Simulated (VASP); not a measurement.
# LiF (P6_3/mmc) in VASP: relaxation of cell and atoms with r2SCAN

Aim: the relaxation of cell and atoms of LiF with r2SCAN.

Everything below comes from runs of VASP 6.6.1. Logs are shortened: lines on timing, memory, paths and dates and some standing lists are left out, and cuts for length are marked.

## Step 1: The cell of the first run

The structure is hexagonal, space group P6_3/mmc (No. 194). The conventional cell has a = 3.329 Å, b = 3.329 Å, c = 4.096 Å, α = 90.00°, β = 90.00°, γ = 120.00°. Li (site symmetry -6m2) has 5 F at 1.92 to 2.05 Å within 2.5 Å. F (site symmetry -6m2) has 5 Li at 1.92 to 2.05 Å within 2.5 Å.

## Step 2: Relaxation of cell and atoms, r2SCAN

Contents of POSCAR:

```
LiF
1.0
    3.3292640346      0.0000000000      0.0000000000
   -1.6646320173      2.8832272299      0.0000000000
    0.0000000000      0.0000000000      4.0957566023
Li F
2 2
Direct
    0.3333333333      0.6666666667      0.2500000000
    0.6666666667      0.3333333333      0.7500000000
    0.6666666667      0.3333333333      0.2500000000
    0.3333333333      0.6666666667      0.7500000000
```

Contents of INCAR.step1:

```
SYSTEM = LiF
PREC = Accurate
ENCUT = 600
ISMEAR = -1
SIGMA = 0.02
LREAL = .FALSE.
LASPH = .TRUE.
NELM = 100
GGA = PE
ALGO = Normal
EDIFF = 1E-4
LWAVE = .TRUE.
LCHARG = .FALSE.
```

Contents of INCAR.step2:

```
SYSTEM = LiF
PREC = Accurate
ENCUT = 600
EDIFF = 1E-7
ISMEAR = -1
SIGMA = 0.02
LREAL = .FALSE.
LASPH = .TRUE.
NELM = 100
ALGO = Normal
ISIF = 3
LWAVE = .FALSE.
LCHARG = .FALSE.
METAGGA = R2SCAN
LMIXTAU = .TRUE.
IBRION = 2
NSW = 80
EDIFFG = -0.005
ISTART = 1
```

Contents of KPOINTS:

```
regular mesh
0
G
  12 12 6
  0 0 0
```

Potentials or basis: VASP PAW PBE potentials, release 64 (Li_sv, F).

On the command line:

```bash
> cat potpaw_PBE.64/Li_sv/POTCAR potpaw_PBE.64/F/POTCAR > POTCAR
> cp INCAR.step1 INCAR
> mpirun -np 1 vasp_std > vasp.out
> cp INCAR.step2 INCAR
> mpirun -np 1 vasp_std > vasp.out
```

OUTCAR:

```text
SYSTEM = LiF
   PREC = Accurate
   ENCUT = 600
   EDIFF = 1E-7
   ISMEAR = -1
   LREAL = .FALSE.
   LASPH = .TRUE.
   NELM = 100
   ISIF = 3
   METAGGA = R2SCAN
   IBRION = 2
   NSW = 80
   EDIFFG = -0.005
   ISTART = 1

 ion  position               nearest neighbor table
   1  0.333  0.667  0.250-   3 1.92   3 1.92   3 1.92   4 2.05   4 2.05
   2  0.667  0.333  0.750-   4 1.92   4 1.92   4 1.92   3 2.05   3 2.05
   3  0.667  0.333  0.250-   1 1.92   1 1.92   1 1.92   2 2.05   2 2.05
   4  0.333  0.667  0.750-   2 1.92   2 1.92   2 1.92   1 2.05   1 2.05

  LATTYP: Found a hexagonal cell.
 ALAT       =     3.3292640346
 C/A-ratio  =     1.2302288313

  Lattice vectors:

 A1 = (   3.3292640346,   0.0000000000,   0.0000000000)
 A2 = (  -1.6646320173,   2.8832272299,   0.0000000000)
 A3 = (   0.0000000000,   0.0000000000,   4.0957566023)

Analysis of symmetry for initial positions (statically):
=====================================================================
 Subroutine PRICEL returns:
 Original cell was already a primitive cell.

 Routine SETGRP: Setting up the symmetry group for a
 hexagonal supercell.

 Subroutine GETGRP returns: Found 24 space group operations
 (whereof 12 operations were pure point group operations)
 out of a pool of 24 trial point group operations.

The static configuration has the point symmetry D_3d.
 The point group associated with its full space group is D_6h.

Analysis of symmetry for dynamics (positions and initial velocities):
=====================================================================
 Subroutine PRICEL returns:
 Original cell was already a primitive cell.

 Routine SETGRP: Setting up the symmetry group for a
 hexagonal supercell.

 Subroutine GETGRP returns: Found 24 space group operations
 (whereof 12 operations were pure point group operations)
 out of a pool of 24 trial point group operations.

The dynamic configuration has the point symmetry D_3d.
 The point group associated with its full space group is D_6h.

 Subroutine INISYM returns: Found 24 space group operations
 (whereof 12 operations are pure point group operations),
 and found     1 'primitive' translations

----------------------------------------------------------------------------------------

                                     Primitive cell

  volume of cell :      39.3153

  direct lattice vectors                    reciprocal lattice vectors
     3.329264035  0.000000000  0.000000000     0.300366685  0.173416786  0.000000000
    -1.664632017  2.883227230  0.000000000     0.000000000  0.346833572  0.000000000
     0.000000000  0.000000000  4.095756602     0.000000000  0.000000000  0.244155133

  length of vectors
     3.329264035  3.329264035  4.095756602     0.346833572  0.346833572  0.244155133

  position of ions in fractional coordinates (direct lattice)
     0.333333333  0.666666667  0.250000000
     0.666666667  0.333333333  0.750000000
     0.666666667  0.333333333  0.250000000
     0.333333333  0.666666667  0.750000000

  ion indices of the primitive-cell ions
   primitive index   ion index
                 1           1
                 2           2
                 3           3
                 4           4

----------------------------------------------------------------------------------------

 KPOINTS: regular mesh

Automatic generation of k-mesh.
 Grid dimensions read from file:
 generate k-points for:   12   12    6

 Generating k-lattice:

  Cartesian coordinates                     Fractional coordinates (reciprocal lattice)
     0.025030557  0.014451399  0.000000000     0.083333333  0.000000000  0.000000000
     0.000000000  0.028902798  0.000000000     0.000000000  0.083333333  0.000000000
     0.000000000  0.000000000  0.040692522     0.000000000  0.000000000  0.166666667

  Length of vectors
     0.028902798  0.028902798  0.040692522

  Shift w.r.t. Gamma in fractional coordinates (k-lattice)
     0.000000000  0.000000000  0.000000000

 Subroutine IBZKPT returns following result:
 ===========================================

 Found     76 irreducible k-points:

 Following reciprocal coordinates:
            Coordinates               Weight
  0.000000  0.000000  0.000000      1.000000
  0.083333 -0.000000  0.000000      6.000000
  0.166667  0.000000  0.000000      6.000000
  0.250000  0.000000  0.000000      6.000000
  0.333333 -0.000000  0.000000      6.000000
  0.416667 -0.000000  0.000000      6.000000
[... 16 lines left out ...]
  0.250000  0.000000  0.166667     12.000000
  0.333333 -0.000000  0.166667     12.000000
 [... further k-points ...]
   k-points           NKPTS =     76   k-points in BZ     NKDIM =     76   number of bands    NBANDS=     14
   number of dos      NEDOS =    301   number of ions     NIONS =      4
   total plane-waves  NPLWV =  28224
   dimension x,y,z NGX =    28 NGY =   28 NGZ =   36
   dimension x,y,z NGXF=    56 NGYF=   56 NGZF=   72
   ions per type =               2   2
   NGX,Y,Z   is equivalent  to a cutoff of  13.98, 13.98, 14.61 a.u.
   NGXF,Y,Z  is equivalent  to a cutoff of  27.96, 27.96, 29.22 a.u.
 SYSTEM =  LiF
   PREC   = accura    normal or accurate (medium, high low for compatibility)
   ISTART =      1    job   : 0-new  1-cont  2-samecut
   ICHARG =      0    charge: 1-file 2-atom 10-const
   ISPIN  =      1    spin polarized calculation?
   LNONCOLLINEAR =      F non collinear calculations
   LSORBIT =      F    spin-orbit coupling
   LASPH  =      T    aspherical Exc in radial PAW
   ENCUT  =  600.0 eV  44.10 Ry    6.64 a.u.   6.65  6.65  8.18*2*pi/ulx,y,z
   NELM   =    100;   NELMIN=  2; NELMDL=  0     # of ELM steps
   EDIFF  = 0.1E-06   stopping-criterion for ELM
   LREAL  =      F    real-space projection
   EDIFFG = -.5E-02   stopping-criterion for IOM
   NSW    =     80    number of steps for IOM
   IBRION =      2    ionic relax: 0-MD 1-quasi-New 2-CG
   NFREE  =      1    steps in history (QN), initial steepest desc. (CG)
   ISIF   =      3    stress and relaxation
   ISYM   =      2    0-nonsym 1-usesym 2-fastsym
   POTIM  = 0.5000    time-step for ionic-motion
   TEBEG  =    0.0;   TEEND  =   0.0 temperature during run
   PSTRESS=    0.0 pullay stress
   NELECT =      20.0000    total number of electrons
   NUPDOWN=      -1.0000    fix difference up-down
   EMIN   =  10.00;   EMAX   =-10.00  energy-range for DOS
   EFERMI =   0.00;   METHOD = LEGACY
   ISMEAR =    -1;   SIGMA  =   0.02  broadening in eV -4-tet -1-fermi 0-gaus
   EFERMI_NEDOS =   21; number of points for ismear=-14 and -15
   IALGO  =     38    algorithm
   IMIX   =      4    mixing-type and parameters
     AMIX     =   0.40;   BMIX     =  1.00
     AMIX_MAG =   1.60;   BMIX_MAG =  1.00
  volume/ion in A,a.u.               =       9.83        66.33
  Fermi-wavevector in a.u.,A,eV,Ry     =   1.306866  2.469619 23.237375  1.707899
  Thomas-Fermi vector in A             =   2.437639
   LORBIT       =      0    0 simple, 1 ext, 2 COOP (PROOUT), +10 PAW based schemes
   METAGGA = R2SCAN    functional components
   LHFCALC =     F    Hartree Fock is set to
   AEXX    =    0.0000 exact exchange contribution
   IVDW    =     0    specifies the selected vdW correction
   LEPSILON=     F    determine dielectric tensor
   LRPA    =     F    only Hartree local field effects (RPA)
 conjugate gradient relaxation of ions
 non-spin polarized calculation
  energy-cutoff  :      600.00
  volume of cell :       39.32
 maximum number of plane-waves:      1337
 NGX is ok and might be reduce to    28

--------------------------------------- Ionic step        1  -------------------------------------------

 number of electron      20.0000010 magnetization

 Free energy of the ion-electron system (eV)
  ---------------------------------------------------
  ext. energy  EPLUGINS =         0.00000000
  ---------------------------------------------------
  free energy    TOTEN  =       -23.68615520 eV

  energy without entropy =      -23.68615520  energy(sigma->0) =      -23.68615520

------------------------ aborting loop because EDIFF is reached ----------------------------------------

  FORCE on cell =-STRESS in cart. coord.  units (eV):
  Direction    XX          YY          ZZ          XY          YZ          ZX
  --------------------------------------------------------------------------------------
  -------------------------------------------------------------------------------------
  Total       -0.8519144     -0.8519144     -1.0831120      0.0000000      0.0000000      0.0000000
  in kB      -34.7172462    -34.7172462    -44.1390231      0.0000000      0.0000000      0.0000000
  external PRESSURE =     -37.8578385 kB  Pullay stress =       0.0000000 kB
[... 213 lines left out ...]
  energy  without entropy=      -23.7194983817  energy(sigma->0) =      -23.71949838

--------------------------------------- Ionic step        7  -------------------------------------------

 number of electron      19.9999989 magnetization

 Free energy of the ion-electron system (eV)
  ---------------------------------------------------
  ext. energy  EPLUGINS =         0.00000000
  ---------------------------------------------------
  free energy    TOTEN  =       -23.71974950 eV

  energy without entropy =      -23.71974950  energy(sigma->0) =      -23.71974950

 E-fermi :  -1.8780     XC(G=0):  -9.7494

 val. band max:       -2.3391691354   @ k =   0.0000   0.0000   0.0000
 cond. band min:       6.3763550391   @ k =   0.0000   0.0000   0.0000
 fundamental gap:      8.7155241746
 Fermi energy:        -1.8779611882

 k-point     1 :       0.0000    0.0000    0.0000
  band No.  band energies     occupation
      1     -44.2842      2.00000
      2     -44.1988      2.00000
      3     -23.4056      2.00000
      4     -22.7445      2.00000
      5      -5.2745      2.00000
      6      -3.6480      2.00000
      7      -3.6480      2.00000
      8      -2.8325      2.00000
      9      -2.8325      2.00000
     10      -2.3392      2.00000
     11       6.3764      0.00000
     12      13.6970      0.00000
     13      15.4527      0.00000
     14      15.6048      0.00000
[... 375 lines left out ...]
 k-point    24 :       0.3333   -0.0000    0.1667
  band No.  band energies     occupation
      1     -44.2517      2.00000
      2     -44.2092      2.00000
      3     -23.2506      2.00000
      4     -22.9267      2.00000
      5      -4.6648      2.00000
      6      -4.0359      2.00000
      7      -4.0191      2.00000
      8      -3.5045      2.00000
      9      -2.8952      2.00000
     10      -2.6931      2.00000
     11       8.1557      0.00000
     12      11.9711      0.00000
     13      14.6108      0.00000
     14      16.4868      0.00000

 [... further k-points ...]

------------------------ aborting loop because EDIFF is reached ----------------------------------------

  FORCE on cell =-STRESS in cart. coord.  units (eV):
  Direction    XX          YY          ZZ          XY          YZ          ZX
  --------------------------------------------------------------------------------------
  -------------------------------------------------------------------------------------
  Total        0.0045180      0.0045180     -0.0057398      0.0000000     -0.0000000     -0.0000000
  in kB        0.1966089      0.1966089     -0.2497808      0.0000000     -0.0000000     -0.0000000
  external PRESSURE =       0.0478123 kB  Pullay stress =       0.0000000 kB
[... 19 lines left out ...]
  FREE ENERGIE OF THE ION-ELECTRON SYSTEM (eV)
  ---------------------------------------------------
  free  energy   TOTEN  =       -23.7197494999 eV

  energy  without entropy=      -23.7197494999  energy(sigma->0) =      -23.71974950

 reached required accuracy - stopping structural energy minimisation
```

Run time: 12 min. Hardware: 1 thread of Intel Xeon 8259CL, shared host; peak memory 0.2 GiB.

What came out:

```yaml
Free_energy: -23.7197 eV
Relaxed_volume: 9.20 Å³/atom
Relaxed_cell: a = 3.272 Å, b = 3.272 Å, c = 3.971 Å, α = 90.00°, β = 90.00°, γ = 120.00°
Space_group_after_relaxing_to_0.1_Å: P6_3/mmc (No. 194)
Energy_gained_by_relaxing: 8.4 meV/atom
Ionic_steps: 7
Pressure_after_relaxing: 0.0 GPa
Band_gap_on_the_k_mesh: 8.72 eV
```

The path:
```
step  energy change (eV)  largest force (eV/Å)  pressure (GPa)  volume (Å³)
   1              0.0000                0.0000           -3.79        39.32
   2             -0.0247                0.0000           -2.03        38.01
   3             -0.0328                0.0000           -0.38        37.00
   4             -0.0331                0.0000            0.07        36.76
   5             -0.0331                0.0000           -0.03        36.81
   6             -0.0333                0.0000           -0.02        36.81
   7             -0.0336                0.0000            0.00        36.82
```

Final structure:
```
Li F
1.0
     3.27193    0.00000    0.00000
    -1.63597    2.83358    0.00000
     0.00000    0.00000    3.97111
Li F
2 2
Direct
  0.33333 0.66667 0.25000
  0.66667 0.33333 0.75000
  0.66667 0.33333 0.25000
  0.33333 0.66667 0.75000
```

Caveat: the cutoff is under 1.25 times the usual one of these potentials, so pressure, stress and relaxed cells hold a basis-set (Pulay) error; the PAW data sets were made with another functional, which shifts forces and pressure a little.
